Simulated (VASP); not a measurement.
Set up this calculation in VASP 6.6.1, as the native input.

```
Task                   : relaxation of cell and atoms
Functional             : PBE
Potentials or basis    : VASP PAW PBE potentials, release 64 (Si, B)
Cutoff                 : 600 eV
k mesh                 : 12 × 12 × 12
Occupations            : gaussian, width 0.1 eV
Spin                   : no spin polarisation
Dipole correction      : no
Further INCAR settings : ALGO = Normal; EDIFF = 1e-06; IBRION = 2; EDIFFG = -0.01; NSW = 100; ISIF = 3
```

The structure of Si2B3 lies in POSCAR:

```
Si2B3
1.0
    1.4880381227      0.8591192107      5.9604899205
   -1.4880381227      0.8591192107      5.9604899205
    0.0000000000     -1.7182384215      5.9604899205
Si B
2 3
Direct
    0.4013736951      0.4013736951      0.4013736951
    0.5986263049      0.5986263049      0.5986263049
    0.0000000000      0.0000000000      0.0000000000
    0.1751181508      0.1751181508      0.1751181508
    0.8248818492      0.8248818492      0.8248818492
```

The input as run:

INCAR

```
SYSTEM = Si2B3
PREC = Accurate
ENCUT = 600
EDIFF = 1E-6
ISMEAR = 0
SIGMA = 0.1
LREAL = .False.
LASPH = .True.
NELM = 60
ALGO = Normal
ISIF = 3
LWAVE = .False.
LCHARG = .False.
GGA = PE
IBRION = 2
NSW = 100
EDIFFG = -0.01
```

KPOINTS

```
Automatic mesh
0
Gamma
  12 12 12
  0 0 0
```

Potentials or basis: VASP PAW PBE potentials, release 64 (Si, B).

Run with:

```console
$ cat potpaw_PBE.64/Si/POTCAR potpaw_PBE.64/B/POTCAR > POTCAR
$ mpirun -np 1 vasp_std > vasp.out
```

Results of the run:

```yaml
Relaxed_volume: 9.15 Å³/atom
Relaxed_cell: a = 6.182 Å, b = 6.182 Å, c = 6.182 Å, α = 27.92°, β = 27.92°, γ = 27.92°
Space_group_after_relaxing_to_0.1_Å: R-3m (No. 166)
Energy_gained_by_relaxing: 0.4 meV/atom
Ionic_steps: 6
Pressure_after_relaxing: -0.1 GPa
Largest_force_after_relaxing: 0.007 eV/Å
Band_gap_on_the_k_mesh: zero (an odd number of electrons rules out a gap without spin polarisation)
```

Caveat: an odd number of electrons without spin polarisation forces a metal; a magnetic or distorted state may lie lower.

Wall time 35 min on 1 thread of Intel Xeon 8259CL, on a shared host, peak memory 0.44 GiB.
